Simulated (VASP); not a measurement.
B3P2:

```
CELL_PARAMETERS angstrom
3.23385 0.00000 0.00000
-1.61693 2.80060 0.00000
0.00000 0.00000 5.96242
ATOMIC_POSITIONS crystal
B 0.00000 0.00000 0.35500
B 0.00000 0.00000 0.64500
B 0.00000 0.00000 0.00000
P 0.66667 0.33333 0.75000
P 0.33333 0.66667 0.25000
```

* Program: VASP 6.6.1
* Task: relaxation of cell and atoms
* Functional: PBE
* Potentials or basis: VASP PAW PBE potentials, release 64 (B, P)
* Cutoff: 500 eV
* k mesh: 6 × 6 × 3
* Occupations: gaussian, width 0.2 eV
* Spin: no spin polarisation

At the start: pressure 1.2 GPa; volume 10.80 Å³/atom.

Task: Where does the relaxation end?

Result: Over 5 steps the energy falls by 55.8 meV/atom and the volume is 10.77 Å³/atom (-0.3 %); space group P-3m1 (No. 164, to 0.1 Å) before and after.

Step by step:
| step | energy change (eV) | largest force (eV/Å) | pressure (GPa) | volume (Å³) |
| --- | --- | --- | --- | --- |
| 1 | 0.0000 | 1.1721 | 1.20 | 54.00 |
| 2 | -0.2016 | 0.5594 | -0.73 | 54.59 |
| 3 | -0.2236 | 0.7429 | -1.39 | 54.81 |
| 4 | -0.2743 | 0.2975 | -0.22 | 54.12 |
| 5 | -0.2790 | 0.0719 | 0.26 | 53.86 |

Final structure:
```
B P
1.0
     3.14552    0.00000    0.00000
    -1.57276    2.72410    0.00000
     0.00000    0.00000    6.28552
B P
3 2
Direct
  0.00000 0.00000 0.36118
  0.00000 0.00000 0.63882
  0.00000 0.00000 0.00000
  0.66667 0.33333 0.76838
  0.33333 0.66667 0.23162
```

Caveat: the k points lie up to 0.38 Å⁻¹ apart in the final cell, too coarse for converged energies and pressures of a metal; an odd number of electrons without spin polarisation forces a metal; a magnetic or distorted state may lie lower; the relaxation stopped at a loose force limit of 0.08 eV/Å, so its end isn't a converged minimum.

Cost: the PBE cell relaxation behind this (5 atoms in its input) took 61 s on one MPI rank of Intel Xeon 8481C. Launch command: `mpirun -np 1 vasp_std > vasp.out`. The host was shared, so the time is rough.
